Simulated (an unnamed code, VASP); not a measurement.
**NbIn7As8: VASP beside the unnamed code**

```
CELL_PARAMETERS angstrom
0.00000 6.05800 6.05800
6.05800 0.00000 6.05800
6.05800 6.05800 0.00000
ATOMIC_POSITIONS crystal
Nb 0.00000 0.00000 0.00000
In 0.99996 0.99996 0.50004
In 0.99996 0.50004 0.99996
In 0.99996 0.50004 0.50004
In 0.50004 0.99996 0.99996
In 0.50004 0.99996 0.50004
In 0.50004 0.50004 0.99996
In 0.50000 0.50000 0.50000
As 0.12257 0.12257 0.12257
As 0.12257 0.12257 0.63230
As 0.12257 0.63230 0.12257
As 0.12526 0.62491 0.62491
As 0.63230 0.12257 0.12257
As 0.62491 0.12526 0.62491
As 0.62491 0.62491 0.12526
As 0.62491 0.62491 0.62491
```

Alike in both runs: task single point; functional PBEsol; k mesh 3 × 3 × 3; occupations gaussian, width 0.05 eV; collinear spin; Hubbard terms Nb d U = 2.0 eV.

```csv
,VASP,unnamed code
version,VASP 6.6.1,unnamed code
potentials or method,"VASP PAW PBE potentials, release 64 (Nb_sv, In_d, As)","scalar-relativistic, plane waves, PAW"
plane-wave cutoff (eV),500,420
valence electrons in the cell,144,224
```

|  | VASP | unnamed code | unnamed code less VASP |
| --- | --- | --- | --- |
| gap on the k mesh at the Fermi level (eV) | none | none | - |
| pressure (GPa) | 0.5 | 0.5 | -0.06 |
| rms of the force components (eV/Å) | 0.026 | 0.006 | -0.0198 |
| net moment per atom (μB) | 0.12 | 0.12 | 0.000 |
| size of the moment on the site where the two differ most (μB) | 1.32 | 1.20 | -0.119 |

VASP's potentials were made for PBE, not for PBEsol. Site moments also hang on the region over which each program counts them. The programs project onto different local orbitals, so the same U acts differently, and such runs can settle in different states. Atom by atom the forces differ by 0.029 eV/Å (rms over components). A gap of «none» marks a metal or a gap that the smearing closes. VASP's potentials hold 144 valence electrons a cell and the unnamed code's 224, so a difference there can come from the potentials and not from the codes. The unnamed code's warnings: filled band counts differ across k points.

How long it took:

|  | VASP | unnamed code |
| --- | --- | --- |
| wall time | not given | 18 s |
| run on | 1 core | 8 threads |
| processor | Intel Xeon 8259CL | Arm Neoverse V2 |
| launch command | `mpirun -np 1 vasp_std > vasp.out` | `dft run input.yaml --threads 8 --pin off --max-ram 16384MiB --backend cpu --events-out ev --progress --plain --runs-dir out` |

Each run was timed once on a shared host, so it is rough. A time includes anything else that the run computed. The unnamed code was a development build. These times show the scale of the cost.
